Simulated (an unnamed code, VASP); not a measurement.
One calculation of MgCdC4N4, two programs

```xyz
10
Lattice="6.2813 0.0000 0.0000 0.0000 6.2813 0.0000 0.0000 0.0000 6.2813" Properties=species:S:1:pos:R:3 pbc="T T T"
Mg    3.1407    3.1407    3.1407
Cd    0.0000    0.0000    0.0000
C     1.2859    1.2859    1.2859
C     1.2859    4.9954    4.9954
C     4.9954    1.2859    4.9954
C     4.9954    4.9954    1.2859
N     1.9581    1.9581    1.9581
N     1.9581    4.3232    4.3232
N     4.3232    1.9581    4.3232
N     4.3232    4.3232    1.9581
```

Alike in both runs: functional PBE; k mesh 4 × 4 × 4; occupations gaussian, width 0.02 eV; no spin polarisation.

The unnamed code relaxed the structure, and its values are those at the end. VASP's run is a single point on that final structure, the one shown.

|  | VASP | unnamed code |
| --- | --- | --- |
| version | VASP 6.6.1 | unnamed code |
| potentials or method | VASP PAW PBE potentials, release 64 (Mg_sv, Cd_sv_GW, C, N) | scalar-relativistic, plane waves, PAW |
| plane-wave cutoff (eV) | 840 | 420 |
| valence electrons in the cell | 66 | 66 |

|  | VASP | unnamed code | unnamed code less VASP |
| --- | --- | --- | --- |
| gap on the k mesh at the Fermi level (eV) | 6.15 | 6.15 | 0.000 |
| least direct gap on the mesh (eV) | 6.29 | 6.29 | +0.003 |
| pressure (GPa) | 0.3 | 0.0 | -0.33 |
| rms of the force components (eV/Å) | 0.206 | 0.001 | -0.2045 |

One of these differences is far larger than is usual between the two programs; its cause wasn't traced. With one functional, cell and mesh, what is left measures potentials, basis and numerics.

Noted on VASP's run: the standard files for N, O and F lose accuracy on very short bonds.

Cost of the runs:

|  | unnamed code | VASP |
| --- | --- | --- |
| wall time | 46 s | not given |
| run on | 1 thread | 1 core |
| processor | Arm Neoverse V1 | Intel Xeon Platinum 8375C (Ice Lake) |
| launch command | `dft run input.yaml --threads 1 --pin off --max-ram 2560MiB --backend cpu --events-out ev --progress --plain --runs-dir out` | `mpirun -np 1 vasp_std > vasp.out` |

Each run was timed once on a host shared with other jobs, which can slow it. The unnamed code's time covers its whole relaxation, of 4 steps. The unnamed code was a development build. These times show the scale of the cost.
